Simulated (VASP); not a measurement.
# NiO2 (Fd-3m) in VASP: a series of runs

Runs on NiO2. Level: r2SCAN. Tasks: single point.

All numbers are computed with VASP 6.6.1; they aren't measurements. Logs are shortened: lines on timing, memory, paths and dates and some standing lists are left out, and cuts for length are marked.

## Step 1: The cell of the first run

Symmetry: Fd-3m, No. 227, cubic system. The conventional cell has a = 7.169 Å, b = 7.169 Å, c = 7.169 Å, α = 90.00°, β = 90.00°, γ = 90.00°. Within 2.1 Å of Ni (site symmetry -43m) lie 4 O at 1.55 Å. Within 2.1 Å of O (site symmetry -3m) lie 2 Ni at 1.55 Å.

## Step 2: Single point, r2SCAN, collinear spin, ferromagnetic start

POSCAR reads:

```
NiO2
1.0
    0.0000000000      3.5843072603      3.5843072603
    3.5843072603      0.0000000000      3.5843072603
    3.5843072603      3.5843072603      0.0000000000
Ni O
2 4
Direct
    0.5000000000      0.5000000000      0.5000000000
    0.7500000000      0.7500000000      0.7500000000
    0.6250000000      0.6250000000      0.6250000000
    0.1250000000      0.6250000000      0.6250000000
    0.6250000000      0.6250000000      0.1250000000
    0.6250000000      0.1250000000      0.6250000000
```

INCAR.step1 reads:

```
PREC = Accurate
ENCUT = 520
ISMEAR = 0
SIGMA = 0.1
LREAL = F
LASPH = T
NELM = 150
ISPIN = 2
MAGMOM = 2 2 0 0 0 0
LMAXMIX = 4
NBANDS = 35
GGA = PE
ALGO = Normal
EDIFF = 1E-4
LWAVE = T
LCHARG = F
```

INCAR.step2 reads:

```
PREC = Accurate
ENCUT = 520
EDIFF = 1E-7
ISMEAR = 0
SIGMA = 0.1
LREAL = F
LASPH = T
NELM = 150
ALGO = Normal
ISIF = 2
LWAVE = F
LCHARG = T
ISPIN = 2
MAGMOM = 2 2 0 0 0 0
LORBIT = 11
LMAXMIX = 4
METAGGA = R2SCAN
LMIXTAU = T
LELF = T
LVHAR = T
NBANDS = 35
ISTART = 1
```

KPOINTS reads:

```
regular mesh
0
Gamma
  4 4 4
```

Potentials or basis: VASP PAW PBE potentials, release 64 (Ni, O).

Command:

```sh
cat potpaw_PBE.64/Ni/POTCAR potpaw_PBE.64/O/POTCAR > POTCAR
cp INCAR.step1 INCAR
mpirun -np 1 vasp_std > vasp.out
cp INCAR.step2 INCAR
mpirun -np 1 vasp_std > vasp.out
```

OUTCAR:

```text
PREC = Accurate
   ENCUT = 520
   EDIFF = 1E-7
   ISMEAR = 0
   LREAL = F
   LASPH = T
   NELM = 150
   ISIF = 2
   ISPIN = 2
   LORBIT = 11
   METAGGA = R2SCAN
   ISTART = 1

 ion  position               nearest neighbor table
   1  0.500  0.500  0.500-   3 1.55   4 1.55   5 1.55   6 1.55
   2  0.750  0.750  0.750-   3 1.55   4 1.55   5 1.55   6 1.55
   3  0.625  0.625  0.625-   1 1.55   2 1.55
   4  0.125  0.625  0.625-   1 1.55   2 1.55
   5  0.625  0.625  0.125-   1 1.55   2 1.55
   6  0.625  0.125  0.625-   1 1.55   2 1.55

  LATTYP: Found a face centered cubic cell.
 ALAT       =     7.1686145206

  Lattice vectors:

 A1 = (   0.0000000000,   3.5843072603,   3.5843072603)
 A2 = (   3.5843072603,   0.0000000000,   3.5843072603)
 A3 = (   3.5843072603,   3.5843072603,   0.0000000000)

Analysis of symmetry for initial positions (statically):
=====================================================================
 Subroutine PRICEL returns:
 Original cell was already a primitive cell.

 Routine SETGRP: Setting up the symmetry group for a
 face centered cubic supercell.

 Subroutine GETGRP returns: Found 48 space group operations
 (whereof 24 operations were pure point group operations)
 out of a pool of 48 trial point group operations.

The static configuration has the point symmetry T_d .
 The point group associated with its full space group is O_h .

Analysis of symmetry for dynamics (positions and initial velocities):
=====================================================================
 Subroutine PRICEL returns:
 Original cell was already a primitive cell.

 Routine SETGRP: Setting up the symmetry group for a
 face centered cubic supercell.

 Subroutine GETGRP returns: Found 48 space group operations
 (whereof 24 operations were pure point group operations)
 out of a pool of 48 trial point group operations.

The dynamic configuration has the point symmetry T_d .
 The point group associated with its full space group is O_h .

Analysis of structural, dynamic, and magnetic symmetry:
=====================================================================
 Subroutine PRICEL returns:
 Original cell was already a primitive cell.

 Routine SETGRP: Setting up the symmetry group for a
 face centered cubic supercell.

 Subroutine GETGRP returns: Found 48 space group operations
 (whereof 24 operations were pure point group operations)
 out of a pool of 48 trial point group operations.

The overall configuration has the point symmetry T_d .
 The point group associated with its full space group is O_h .

 Subroutine INISYM returns: Found 48 space group operations
 (whereof 24 operations are pure point group operations),
 and found     1 'primitive' translations

----------------------------------------------------------------------------------------

                                     Primitive cell

  volume of cell :      92.0970

  direct lattice vectors                    reciprocal lattice vectors
     0.000000000  3.584307260  3.584307260    -0.139496969  0.139496969  0.139496969
     3.584307260  0.000000000  3.584307260     0.139496969 -0.139496969  0.139496969
     3.584307260  3.584307260  0.000000000     0.139496969  0.139496969 -0.139496969

  length of vectors
     5.068975939  5.068975939  5.068975939     0.241615838  0.241615838  0.241615838

  position of ions in fractional coordinates (direct lattice)
     0.500000000  0.500000000  0.500000000
     0.750000000  0.750000000  0.750000000
     0.625000000  0.625000000  0.625000000
     0.125000000  0.625000000  0.625000000
     0.625000000  0.625000000  0.125000000
     0.625000000  0.125000000  0.625000000

  ion indices of the primitive-cell ions
   primitive index   ion index
                 1           1
                 2           2
                 3           3
                 4           4
                 5           5
                 6           6

----------------------------------------------------------------------------------------

 KPOINTS: regular mesh

Automatic generation of k-mesh.
 Grid dimensions read from file:
 generate k-points for:    4    4    4

 Generating k-lattice:

  Cartesian coordinates                     Fractional coordinates (reciprocal lattice)
    -0.034874242  0.034874242  0.034874242     0.250000000  0.000000000  0.000000000
     0.034874242 -0.034874242  0.034874242     0.000000000  0.250000000  0.000000000
     0.034874242  0.034874242 -0.034874242     0.000000000  0.000000000  0.250000000

  Length of vectors
     0.060403960  0.060403960  0.060403960

  Shift w.r.t. Gamma in fractional coordinates (k-lattice)
     0.000000000  0.000000000  0.000000000

 Subroutine IBZKPT returns following result:
 ===========================================

 Found      8 irreducible k-points:

 Following reciprocal coordinates:
            Coordinates               Weight
  0.000000  0.000000  0.000000      1.000000
  0.250000  0.000000  0.000000      8.000000
  0.500000  0.000000  0.000000      4.000000
  0.250000  0.250000  0.000000      6.000000
  0.500000  0.250000  0.000000     24.000000
 -0.250000  0.250000  0.000000     12.000000
  0.500000  0.500000  0.000000      3.000000
 -0.250000  0.500000  0.250000      6.000000
   k-points           NKPTS =      8   k-points in BZ     NKDIM =      8   number of bands    NBANDS=     35
   number of dos      NEDOS =    301   number of ions     NIONS =      6
   total plane-waves  NPLWV =  64000
   dimension x,y,z NGX =    40 NGY =   40 NGZ =   40
   dimension x,y,z NGXF=    80 NGYF=   80 NGZF=   80
   ions per type =               2   4
   NGX,Y,Z   is equivalent  to a cutoff of  13.12, 13.12, 13.12 a.u.
   NGXF,Y,Z  is equivalent  to a cutoff of  26.24, 26.24, 26.24 a.u.
 SYSTEM =  unknown system
   PREC   = accura    normal or accurate (medium, high low for compatibility)
   ISTART =      1    job   : 0-new  1-cont  2-samecut
   ICHARG =      0    charge: 1-file 2-atom 10-const
   ISPIN  =      2    spin polarized calculation?
   LNONCOLLINEAR =      F non collinear calculations
   LSORBIT =      F    spin-orbit coupling
   LASPH  =      T    aspherical Exc in radial PAW
   ENCUT  =  520.0 eV  38.22 Ry    6.18 a.u.   9.42  9.42  9.42*2*pi/ulx,y,z
   NELM   =    150;   NELMIN=  2; NELMDL=  0     # of ELM steps
[... 16 lines left out ...]
   EFERMI_NEDOS =   21; number of points for ismear=-14 and -15
   IALGO  =     38    algorithm
   IMIX   =      4    mixing-type and parameters
     AMIX     =   0.40;   BMIX     =  1.00
     AMIX_MAG =   1.60;   BMIX_MAG =  1.00
  volume/ion in A,a.u.               =      15.35       103.58
  Fermi-wavevector in a.u.,A,eV,Ry     =   1.279805  2.418481 22.284996  1.637901
  Thomas-Fermi vector in A             =   2.412269
   LORBIT       =     11    0 simple, 1 ext, 2 COOP (PROOUT), +10 PAW based schemes
   METAGGA = R2SCAN    functional components
   LHFCALC =     F    Hartree Fock is set to
   AEXX    =    0.0000 exact exchange contribution
   IVDW    =     0    specifies the selected vdW correction
   LEPSILON=     F    determine dielectric tensor
   LRPA    =     F    only Hartree local field effects (RPA)
 spin polarized calculation
 Gauss-broadening in eV      SIGMA  =   0.10
  energy-cutoff  :      520.00
  volume of cell :       92.10
 maximum number of plane-waves:      2493
 NGX is ok and might be reduce to    40
   NGX = 19   NGY = 19   NGZ = 19

 number of electron      43.9999982 magnetization       0.0002722

 number of electron      43.9999982 magnetization      -0.0000655

 Free energy of the ion-electron system (eV)
  ---------------------------------------------------
  ext. energy  EPLUGINS =         0.00000000
  ---------------------------------------------------
  free energy    TOTEN  =       -44.40193601 eV

  energy without entropy =      -44.38345008  energy(sigma->0) =      -44.39269305

 E-fermi :   0.7644     XC(G=0):  -8.6042

 val. band max:        0.7240177424   @ k =  -0.2500   0.2500   0.0000
 cond. band min:       0.8209924828   @ k =   0.2500   0.2500   0.0000
 fundamental gap:      0.0969747405
 Fermi energy:         0.7643729626

 spin component 1

 k-point     1 :       0.0000    0.0000    0.0000
  band No.  band energies     occupation
      1     -20.9844      1.00000
      2     -19.7376      1.00000
      3     -19.7376      1.00000
      4     -19.7376      1.00000
      5      -8.2061      1.00000
      6      -8.2061      1.00000
[... 26 lines left out ...]
     33      14.9831      0.00000
     34      14.9831      0.00000

 k-point     2 :       0.2500    0.0000    0.0000
  band No.  band energies     occupation
      1     -20.8623      1.00000
      2     -19.8805      1.00000
      3     -19.7388      1.00000
      4     -19.7388      1.00000
      5      -8.1860      1.00000
      6      -8.1860      1.00000
[... 26 lines left out ...]
     33      14.4428      0.00000
     34      15.3108      0.00000
[... 183 lines left out ...]
     33      15.6380      0.00000
     34      15.6380      0.00000

 k-point     8 :      -0.2500    0.5000    0.2500
  band No.  band energies     occupation
      1     -20.3859      1.00000
      2     -20.3858      1.00000
      3     -19.7427      1.00000
      4     -19.7427      1.00000
      5      -8.1222      1.00000
      6      -8.1222      1.00000
[... 26 lines left out ...]
     33      15.2176      0.00000
     34      15.2176      0.00000
 Fermi energy:         0.7643729626

 spin component 2

 k-point     1 :       0.0000    0.0000    0.0000
  band No.  band energies     occupation
      1     -20.9844      1.00000
      2     -19.7376      1.00000
      3     -19.7376      1.00000
      4     -19.7376      1.00000
      5      -8.2061      1.00000
      6      -8.2061      1.00000
[... 26 lines left out ...]
     33      14.9830      0.00000
     34      14.9830      0.00000

 k-point     2 :       0.2500    0.0000    0.0000
  band No.  band energies     occupation
      1     -20.8623      1.00000
      2     -19.8805      1.00000
      3     -19.7388      1.00000
      4     -19.7388      1.00000
      5      -8.1861      1.00000
      6      -8.1860      1.00000
[... 26 lines left out ...]
     33      14.4428      0.00000
     34      15.3108      0.00000
[... 183 lines left out ...]
     33      15.6380      0.00000
     34      15.6380      0.00000

 k-point     8 :      -0.2500    0.5000    0.2500
  band No.  band energies     occupation
      1     -20.3859      1.00000
      2     -20.3859      1.00000
      3     -19.7428      1.00000
      4     -19.7427      1.00000
      5      -8.1222      1.00000
      6      -8.1222      1.00000
[... 26 lines left out ...]
     33      15.2176      0.00000
     34      15.2176      0.00000
 [bands above 34 left out]

------------------------ aborting loop because EDIFF is reached ----------------------------------------

  FORCE on cell =-STRESS in cart. coord.  units (eV):
  Direction    XX          YY          ZZ          XY          YZ          ZX
  --------------------------------------------------------------------------------------
  -------------------------------------------------------------------------------------
  Total       32.6255570     32.6255570     32.6255570     -0.0000000      0.0000000      0.0000000
  in kB      567.5744347    567.5744347    567.5744347     -0.0000000      0.0000000      0.0000000
  external PRESSURE =     567.5744347 kB  Pullay stress =       0.0000000 kB

 VOLUME and BASIS-vectors are now :
 -----------------------------------------------------------------------------
  energy-cutoff  :      520.00
  volume of cell :       92.10
      direct lattice vectors                 reciprocal lattice vectors
     0.000000000  3.584307260  3.584307260    -0.139496969  0.139496969  0.139496969
     3.584307260  0.000000000  3.584307260     0.139496969 -0.139496969  0.139496969
     3.584307260  3.584307260  0.000000000     0.139496969  0.139496969 -0.139496969

 POSITION                                       TOTAL-FORCE (eV/Angst)
 -----------------------------------------------------------------------------------
      3.58431      3.58431      3.58431        -0.000000     -0.000000     -0.000000
      5.37646      5.37646      5.37646         0.000000     -0.000000      0.000000
      4.48038      4.48038      4.48038         0.000000      0.000000      0.000000
      4.48038      2.68823      2.68823         0.000000      0.000000      0.000000
      2.68823      2.68823      4.48038         0.000000      0.000000      0.000000
      2.68823      4.48038      2.68823         0.000000      0.000000      0.000000
 -----------------------------------------------------------------------------------
    total drift:                                0.000000      0.000000      0.000000

  FREE ENERGIE OF THE ION-ELECTRON SYSTEM (eV)
  ---------------------------------------------------
  free  energy   TOTEN  =       -44.4019360114 eV

  energy  without entropy=      -44.3834500797  energy(sigma->0) =      -44.39269305

 total charge

# of ion       s       p       d       tot
------------------------------------------
    1        0.786   1.445   8.755  10.986
    2        0.786   1.445   8.755  10.986
    3        1.608   3.548   0.000   5.155
    4        1.608   3.548   0.000   5.155
    5        1.608   3.548   0.000   5.155
    6        1.608   3.548   0.000   5.155
--------------------------------------------------
tot          8.003  17.081  17.510  42.593

 magnetization (x)

# of ion       s       p       d       tot
------------------------------------------
    1        0.000   0.000  -0.000  -0.000
    2        0.000   0.000  -0.000  -0.000
    3       -0.000  -0.000   0.000  -0.000
    4       -0.000  -0.000   0.000  -0.000
    5       -0.000  -0.000   0.000  -0.000
    6       -0.000  -0.000   0.000  -0.000
--------------------------------------------------
tot          0.000  -0.000  -0.000  -0.000
```

Run time: 2.6 min. Hardware: 1 thread of Intel Xeon 6975P-C (Granite Rapids), shared host; peak memory 0.33 GiB.

Results:

```yaml
Free_energy: -44.4019 eV
Pressure: 56.8 GPa
Band_gap_on_the_k_mesh: zero (filled and empty bands overlap)
Net_moment: 0.00 μB per cell
Valence_electrons_inside_the_program's_atomic_spheres: Ni 10.99; O 5.16
```

Caveat: the k points lie up to 0.38 Å⁻¹ apart; the starting moments collapsed, and a magnetic state may lie lower; the PAW data sets were made with another functional, which shifts forces and pressure a little; semilocal functionals often make such compounds metallic where correlation or magnetic order opens a gap, which also shifts bond lengths.

## Step 3: Single point, r2SCAN

This run uses another cell than the first one, of 20.81 Å³/atom, 1.356 times its volume.

POSCAR reads:

```
NiO2
1.0
    0.0000000000      3.9670759981      3.9670759981
    3.9670759981      0.0000000000      3.9670759981
    3.9670759981      3.9670759981      0.0000000000
Ni O
2 4
Direct
    0.0000000000      0.0000000000      0.0000000000
    0.2500000000      0.2500000000      0.2500000000
    0.1250000000      0.1250000000      0.1250000000
    0.6250000000      0.1250000000      0.1250000000
    0.1250000000      0.1250000000      0.6250000000
    0.1250000000      0.6250000000      0.1250000000
```

INCAR.step1 reads:

```
  ALGO = Normal
  EDIFF = 1E-4
  ENCUT = 520
  GGA = PE
  ISMEAR = 0
  LASPH = True
  LCHARG = False
  LREAL = False
  LWAVE = True
  NBANDS = 31
  NELM = 80
  PREC = Accurate
  SIGMA = 0.1
```

INCAR.step2 reads:

```
  ALGO = Normal
  EDIFF = 1E-7
  ENCUT = 520
  ISIF = 2
  ISMEAR = 0
  ISTART = 1
  LASPH = True
  LCHARG = False
  LMIXTAU = True
  LREAL = False
  LWAVE = False
  METAGGA = R2SCAN
  NBANDS = 31
  NELM = 80
  PREC = Accurate
  SIGMA = 0.1
```

KPOINTS reads:

```
k-points
0
Gamma
  8 8 8
```

Potentials or basis: VASP PAW PBE potentials, release 64 (Ni, O).

Command:

```sh
cat potpaw_PBE.64/Ni/POTCAR potpaw_PBE.64/O/POTCAR > POTCAR
cp INCAR.step1 INCAR
mpirun -np 1 vasp_std > vasp.out
cp INCAR.step2 INCAR
mpirun -np 1 vasp_std > vasp.out
```

Wall time 4.1 min (1 thread of Intel Xeon 6975P-C (Granite Rapids), shared host); peak memory 0.33 GiB.

It converged, with:

```yaml
Free_energy: -48.9157 eV
Pressure: 0.7 GPa
Band_gap_on_the_k_mesh: zero (band 22 reaches -1.81 eV, above the bottom of band 23 at -2.20 eV)
```

Levels at points of the mesh, in eV from the Fermi level:
```tsv
k point	band 20	band 21	band 22	band 23	band 24	band 25
(0.00, 0.00, 0.00)	-1.28	-1.28	0.23	0.23	2.04	2.04
(0.50, 0.00, 0.00)	-0.44	-0.29	-0.15	-0.15	-0.04	1.73
(0.50, 0.50, 0.00)	-0.57	-0.28	-0.28	0.42	0.42	1.17
```

Caveat: the PAW data sets were made with another functional, which shifts forces and pressure a little; the run has no spin polarisation; semilocal functionals often make such compounds metallic where correlation or magnetic order opens a gap, which also shifts bond lengths. With open d or f shells a metallic result of r2SCAN can be an artefact of self-interaction; +U or a hybrid may open a gap.

## Step 4: Single point, r2SCAN, collinear spin, ferromagnetic start

This run uses another cell than the first one, of 20.80 Å³/atom, 1.355 times its volume.

POSCAR reads:

```
NiO2
1.0
    0.0000000000      3.9665575820      3.9665575820
    3.9665575820      0.0000000000      3.9665575820
    3.9665575820      3.9665575820      0.0000000000
Ni O
2 4
Direct
    0.5000000000      0.5000000000      0.5000000000
    0.7500000000      0.7500000000      0.7500000000
    0.6250000000      0.6250000000      0.6250000000
    0.1250000000      0.6250000000      0.6250000000
    0.6250000000      0.6250000000      0.1250000000
    0.6250000000      0.1250000000      0.6250000000
```

INCAR.step1 reads:

```
SYSTEM = NiO2
  PREC = Accurate
  ENCUT = 520
  ISMEAR = 0
  SIGMA = 0.1
  LREAL = .False.
  LASPH = .True.
  NELM = 150
  ISPIN = 2
  MAGMOM = 0.13 0.13 0 0 0 0
  LMAXMIX = 4
  NBANDS = 35
  GGA = PE
  ALGO = Normal
  EDIFF = 1E-4
  LWAVE = .True.
  LCHARG = .False.
```

INCAR.step2 reads:

```
SYSTEM = NiO2
  PREC = Accurate
  ENCUT = 520
  EDIFF = 1E-7
  ISMEAR = 0
  SIGMA = 0.1
  LREAL = .False.
  LASPH = .True.
  NELM = 150
  ALGO = Normal
  ISIF = 2
  LWAVE = .False.
  LCHARG = .False.
  ISPIN = 2
  MAGMOM = 0.13 0.13 0 0 0 0
  LORBIT = 11
  LMAXMIX = 4
  METAGGA = R2SCAN
  LMIXTAU = .True.
  NBANDS = 35
  ISTART = 1
```

KPOINTS reads:

```
regular mesh
0
Gamma
  4 4 4
  0 0 0
```

Command:

```sh
cat potpaw_PBE.64/Ni/POTCAR potpaw_PBE.64/O/POTCAR > POTCAR
cp INCAR.step1 INCAR
mpirun -np 1 vasp_std > vasp.out
cp INCAR.step2 INCAR
mpirun -np 1 vasp_std > vasp.out
```

Wall time 4.1 min (1 thread of Intel Xeon 6975P-C (Granite Rapids), shared host); peak memory 0.38 GiB.

It converged, with:

```
Free energy                                           : -48.9187 eV
Pressure                                              : 0.7 GPa
Band gap on the k mesh                                : zero (filled and empty bands overlap)
Net moment                                            : 0.00 μB per cell
Valence electrons inside the program's atomic spheres : Ni 9.67; O 4.96
```

Levels at points of the mesh, in eV from the Fermi level:
Spin up:
```
           k point  band 20  band 21  band 22  band 23  band 24  band 25
(0.00, 0.00, 0.00)    -1.27    -1.27     0.24     0.24     2.05     2.05
(0.50, 0.00, 0.00)    -0.43    -0.28    -0.14    -0.14    -0.03     1.73
(0.50, 0.50, 0.00)    -0.56    -0.27    -0.27     0.42     0.42     1.17
```
Spin down:
| k point | band 18 | band 19 | band 20 | band 21 | band 22 | band 23 | band 24 | band 25 | band 26 | band 27 |
| --- | --- | --- | --- | --- | --- | --- | --- | --- | --- | --- |
| (0.00, 0.00, 0.00) | -2.25 | -1.27 | -1.27 | -1.27 | 0.24 | 0.24 | 2.05 | 2.05 | 2.05 | 5.46 |
| (0.50, 0.00, 0.00) | -1.27 | -0.43 | -0.43 | -0.28 | -0.14 | -0.14 | -0.03 | 1.73 | 1.73 | 7.56 |
| (0.50, 0.50, 0.00) | -1.88 | -0.56 | -0.56 | -0.27 | -0.27 | 0.42 | 0.42 | 1.17 | 1.17 | 8.15 |

Caveat: the PAW data sets were made with another functional, which shifts forces and pressure a little; semilocal functionals often make such compounds metallic where correlation or magnetic order opens a gap, which also shifts bond lengths.
